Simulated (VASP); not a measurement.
# Nd4O (P-43m) in VASP: vibrations by perturbation theory with PBE

Aim: the vibrations by perturbation theory of Nd4O with PBE.

Program: VASP 6.6.1. These are calculated values, not measurements. Logs are shortened: lines on timing, memory, paths and dates and some standing lists are left out, and cuts for length are marked.

## (1) The cell of the first run

The structure is cubic, space group P-43m (No. 215). The conventional cell has a = 5.447 Å, b = 5.447 Å, c = 5.447 Å, α = 90.00°, β = 90.00°, γ = 90.00°. Nd (site symmetry 3m) has 1 O at 2.28 Å within 3.0 Å. O (site symmetry -43m) has 4 Nd at 2.28 Å within 3.0 Å.

## (2) Vibrations by perturbation theory, PBE

INCAR reads:

```
ALGO = Normal
EDIFF = 1E-8
ENCUT = 600
GGA = PE
GGA_COMPAT = False
IBRION = 8
ISIF = 2
ISMEAR = -1
KPAR = 4
LASPH = True
LCHARG = True
LMAXMIX = 6
LREAL = False
LWAVE = False
NBANDS = 33
NELM = 200
NSW = 1
PREC = Accurate
SIGMA = 0.15
```

KPOINTS reads:

```
k-points
0
Gamma
  8 8 8
```

POSCAR reads:

```
Nd4O
1.0
    5.4472871579      0.0000000000      0.0000000000
    0.0000000000      5.4472871579      0.0000000000
    0.0000000000      0.0000000000      5.4472871579
Nd O
4 1
Direct
    0.2421160708      0.2421160708      0.2421160708
    0.7578839292      0.7578839292      0.2421160708
    0.7578839292      0.2421160708      0.7578839292
    0.2421160708      0.7578839292      0.7578839292
    0.0000000000      0.0000000000      0.0000000000
```

Potentials or basis: VASP PAW PBE potentials, release 64 (Nd_3, O), 4f in core.

Launch:

```sh
cat potpaw_PBE.64/Nd_3/POTCAR potpaw_PBE.64/O/POTCAR > POTCAR
mpirun -np 4 vasp_std > vasp.out
```

OUTCAR:

```text
EDIFF = 1E-8
   ENCUT = 600
   GGA = PE
   IBRION = 8
   ISIF = 2
   ISMEAR = -1
   LASPH = True
   LREAL = False
   NELM = 200
   NSW = 1
   PREC = Accurate

 ion  position               nearest neighbor table
   1  0.242  0.242  0.242-   5 2.28   3 3.73   4 3.73   2 3.73
   2  0.758  0.758  0.242-   5 2.28   3 3.73   4 3.73   1 3.73
   3  0.758  0.242  0.758-   5 2.28   2 3.73   4 3.73   1 3.73
   4  0.242  0.758  0.758-   5 2.28   2 3.73   3 3.73   1 3.73
   5  0.000  0.000  0.000-   1 2.28   2 2.28   3 2.28   4 2.28

  LATTYP: Found a simple cubic cell.
 ALAT       =     5.4472871579

  Lattice vectors:

 A1 = (   5.4472871579,   0.0000000000,   0.0000000000)
 A2 = (   0.0000000000,   5.4472871579,   0.0000000000)
 A3 = (   0.0000000000,   0.0000000000,   5.4472871579)

Analysis of symmetry for initial positions (statically):
=====================================================================
 Subroutine PRICEL returns:
 Original cell was already a primitive cell.

 Routine SETGRP: Setting up the symmetry group for a
 simple cubic supercell.

 Subroutine GETGRP returns: Found 24 space group operations
 (whereof 24 operations were pure point group operations)
 out of a pool of 48 trial point group operations.

The static configuration has the point symmetry T_d .

Analysis of symmetry for dynamics (positions and initial velocities):
=====================================================================
 Subroutine PRICEL returns:
 Original cell was already a primitive cell.

 Routine SETGRP: Setting up the symmetry group for a
 simple cubic supercell.

 Subroutine GETGRP returns: Found 24 space group operations
 (whereof 24 operations were pure point group operations)
 out of a pool of 48 trial point group operations.

The dynamic configuration has the point symmetry T_d .

 Subroutine INISYM returns: Found 24 space group operations
 (whereof 24 operations are pure point group operations),
 and found     1 'primitive' translations

----------------------------------------------------------------------------------------

                                     Primitive cell

  volume of cell :     161.6370

  direct lattice vectors                    reciprocal lattice vectors
     5.447287158  0.000000000  0.000000000     0.183577618  0.000000000  0.000000000
     0.000000000  5.447287158  0.000000000     0.000000000  0.183577618  0.000000000
     0.000000000  0.000000000  5.447287158     0.000000000  0.000000000  0.183577618

  length of vectors
     5.447287158  5.447287158  5.447287158     0.183577618  0.183577618  0.183577618

  position of ions in fractional coordinates (direct lattice)
     0.242116071  0.242116071  0.242116071
     0.757883929  0.757883929  0.242116071
     0.757883929  0.242116071  0.757883929
[... 145 lines left out ...]
      5     -18.4119      2.00000
      6     -16.4513      2.00000
[... 853 lines left out ...]
     32       5.0309      0.00000
     33       5.1793      0.00000

 [... further k-points ...]

------------------------ aborting loop because EDIFF is reached ----------------------------------------

  FORCE on cell =-STRESS in cart. coord.  units (eV):
  Direction    XX          YY          ZZ          XY          YZ          ZX
  --------------------------------------------------------------------------------------
  -------------------------------------------------------------------------------------
  Total        0.2289345      0.2289345      0.2289345      0.0000000      0.0000000     -0.0000000
  in kB        2.2692427      2.2692427      2.2692427      0.0000000      0.0000000     -0.0000000
  external PRESSURE =       2.2692427 kB  Pullay stress =       0.0000000 kB

 VOLUME and BASIS-vectors are now :
 -----------------------------------------------------------------------------
  energy-cutoff  :      600.00
  volume of cell :      161.64
      direct lattice vectors                 reciprocal lattice vectors
     5.447287158  0.000000000  0.000000000     0.183577618  0.000000000  0.000000000
     0.000000000  5.447287158  0.000000000     0.000000000  0.183577618  0.000000000
     0.000000000  0.000000000  5.447287158     0.000000000  0.000000000  0.183577618

 POSITION                                       TOTAL-FORCE (eV/Angst)
 -----------------------------------------------------------------------------------
      1.31888      1.31888      1.31888         0.020349      0.020349      0.020349
      4.12841      4.12841      1.31888        -0.020349     -0.020349      0.020349
      4.12841      1.31888      4.12841        -0.020349      0.020349     -0.020349
      1.31888      4.12841      4.12841         0.020349     -0.020349     -0.020349
      0.00000      0.00000      0.00000         0.000000      0.000000      0.000000
 -----------------------------------------------------------------------------------
    total drift:                                0.000000      0.000000     -0.000000

  FREE ENERGIE OF THE ION-ELECTRON SYSTEM (eV)
  ---------------------------------------------------
  free  energy   TOTEN  =       -29.1352068608 eV

  energy  without entropy=      -28.6826218319  energy(sigma->0) =      -28.90891435

[... ionic steps 2 to 15 ...]

--------------------------------------- Ionic step       16  -------------------------------------------

 Free energy of the ion-electron system (eV)
  ---------------------------------------------------
  ---------------------------------------------------
  free energy    TOTEN  =        -0.37539740 eV

  energy without entropy =       -0.37539739

------------------------ aborting loop because EDIFF is reached ----------------------------------------

 INTERNAL STRAIN TENSOR  FOR ION    5  DIRECTION 1   (eV/Angst):
 -----------------------------------------------------------------------------
     0.00325  0.00000  0.00000
    -0.00000 -0.00048  6.07864
     0.00000  6.07864 -0.00048

 INTERNAL STRAIN TENSOR FOR ION    5 for displacements in x,y,z  (eV/Angst):
          X           Y           Z          XY          YZ          ZX
  --------------------------------------------------------------------------------
  x    -0.00000    -0.00000    -0.00000     0.00000     6.07864     0.00000
  y    -0.00000    -0.00000    -0.00000    -0.00000     0.00000     6.07864
  z    -0.00000    -0.00000    -0.00000     6.07864     0.00000     0.00000

 SECOND DERIVATIVES (NOT SYMMETRIZED)
 ------------------------------------
               1X          1Y          1Z          2X          2Y          2Z          3X          3Y          3Z          4X          4Y          4Z          5X          5Y          5Z
  1X    -5.525681   -2.220103   -2.220103    1.624017    0.944796   -0.402249    1.624017   -0.402249    0.944796    0.284078    0.400117    0.400117    1.993570    1.277439    1.277439
  1Y    -2.220103   -5.525681   -2.220103    0.944796    1.624017   -0.402249    0.400117    0.284078    0.400117   -0.402249    1.624017    0.944796    1.277439    1.993570    1.277439
  1Z    -2.220103   -2.220103   -5.525681    0.400117    0.400117    0.284078    0.944796   -0.402249    1.624017   -0.402249    0.944796    1.624017    1.277439    1.277439    1.993570
  2X     1.624017    0.944796    0.402249   -5.525681   -2.220103    2.220103    0.284078    0.400117   -0.400117    1.624017   -0.402249   -0.944796    1.993570    1.277439   -1.277439
  2Y     0.944796    1.624017    0.402249   -2.220103   -5.525681    2.220103   -0.402249    1.624017   -0.944796    0.400117    0.284078   -0.400117    1.277439    1.993570   -1.277439
  2Z    -0.400117   -0.400117    0.284078    2.220103    2.220103   -5.525681    0.402249   -0.944796    1.624017   -0.944796    0.402249    1.624017   -1.277439   -1.277439    1.993570
  3X     1.624017    0.402249    0.944796    0.284078   -0.400117    0.400117   -5.525681    2.220103   -2.220103    1.624017   -0.944796   -0.402249    1.993570   -1.277439    1.277439
  3Y    -0.400117    0.284078   -0.400117    0.402249    1.624017   -0.944796    2.220103   -5.525681    2.220103   -0.944796    1.624017    0.402249   -1.277439    1.993570   -1.277439
  3Z     0.944796    0.402249    1.624017   -0.402249   -0.944796    1.624017   -2.220103    2.220103   -5.525681    0.400117   -0.400117    0.284078    1.277439   -1.277439    1.993570
  4X     0.284078   -0.400117   -0.400117    1.624017    0.402249   -0.944796    1.624017   -0.944796    0.402249   -5.525681    2.220103    2.220103    1.993570   -1.277439   -1.277439
  4Y     0.402249    1.624017    0.944796   -0.400117    0.284078    0.400117   -0.944796    1.624017   -0.402249    2.220103   -5.525681   -2.220103   -1.277439    1.993570    1.277439
  4Z     0.402249    0.944796    1.624017   -0.944796   -0.402249    1.624017   -0.400117    0.400117    0.284078    2.220103   -2.220103   -5.525681   -1.277439    1.277439    1.993570
  5X     1.983359    1.272176    1.272176    1.983359    1.272176   -1.272176    1.983359   -1.272176    1.272176    1.983359   -1.272176   -1.272176   -7.933437    0.000000   -0.000000
  5Y     1.272176    1.983359    1.272176    1.272176    1.983359   -1.272176   -1.272176    1.983359   -1.272176   -1.272176    1.983359    1.272176    0.000000   -7.933437   -0.000000
  5Z     1.272176    1.272176    1.983359   -1.272176   -1.272176    1.983359    1.272176   -1.272176    1.983359   -1.272176    1.272176    1.983359   -0.000000    0.000000   -7.933437

 Eigenvectors and eigenvalues of the dynamical matrix
 ----------------------------------------------------

   1 f  =   11.296080 THz    70.975361 2PiTHz  376.796658 cm-1    46.716810 meV
             X         Y         Z           dx          dy          dz
      1.318876  1.318876  1.318876    -0.080187   -0.055529   -0.055977
      4.128411  4.128411  1.318876    -0.080187   -0.055529    0.055977
      4.128411  1.318876  4.128411    -0.082297    0.058535   -0.058087
      1.318876  4.128411  4.128411    -0.082297    0.058535    0.058087
      0.000000  0.000000  0.000000     0.973260   -0.018010    0.000000
[... 105 lines left out ...]
  15 f/i=    0.005057 THz     0.031771 2PiTHz    0.168668 cm-1     0.020912 meV
             X         Y         Z           dx          dy          dz
      1.318876  1.318876  1.318876    -0.147333    0.067435   -0.465838
      4.128411  4.128411  1.318876    -0.146936    0.067831   -0.465770
      4.128411  1.318876  4.128411    -0.147390    0.067957   -0.465895
      1.318876  4.128411  4.128411    -0.146994    0.067560   -0.465712
      0.000000  0.000000  0.000000    -0.049167    0.022617   -0.155623

--------------------------------------------------------------------------------------------------------

 ELASTIC MODULI CONTR FROM IONIC RELAXATION (kBar)
 Direction    XX          YY          ZZ          XY          YZ          ZX
 --------------------------------------------------------------------------------
 XX        -130.2436   -129.6290   -129.6290      0.0000      0.0000     -0.0000
 YY        -129.6290   -130.2436   -129.6290      0.0000      0.0000      0.0000
 ZZ        -129.6290   -129.6290   -130.2436      0.0000      0.0000     -0.0000
 XY           0.0000      0.0000      0.0000   -116.8027      0.0000      0.0000
 YZ           0.0000      0.0000      0.0000     -0.0000   -116.8027      0.0000
 ZX          -0.0000     -0.0000     -0.0000      0.0000      0.0000   -116.8027
 --------------------------------------------------------------------------------
```

Wall time 11 min (4 MPI ranks of AMD EPYC 9R45 (Zen 5), shared host); peak memory 1.8 GiB.

Results:

| Quantity | Value |
| --- | --- |
| Highest phonon frequency at Γ, LO-TO splitting left out | 377 cm⁻¹ |

Phonon frequencies in cm⁻¹ (negative: imaginary):
```csv
q point,frequencies
"(0.000, 0.000, 0.000)",0 0 0 81 81 81 92 92 110 110 110 176 377 377 377
```

Caveat: spin-orbit coupling is left out, which moves the levels of the heavy elements; the 4f electrons are frozen in the core, so they carry no moment and show no levels; the run has no spin polarisation. Spin polarisation is off, so any magnetic state and its effect on volume and gap are missing.
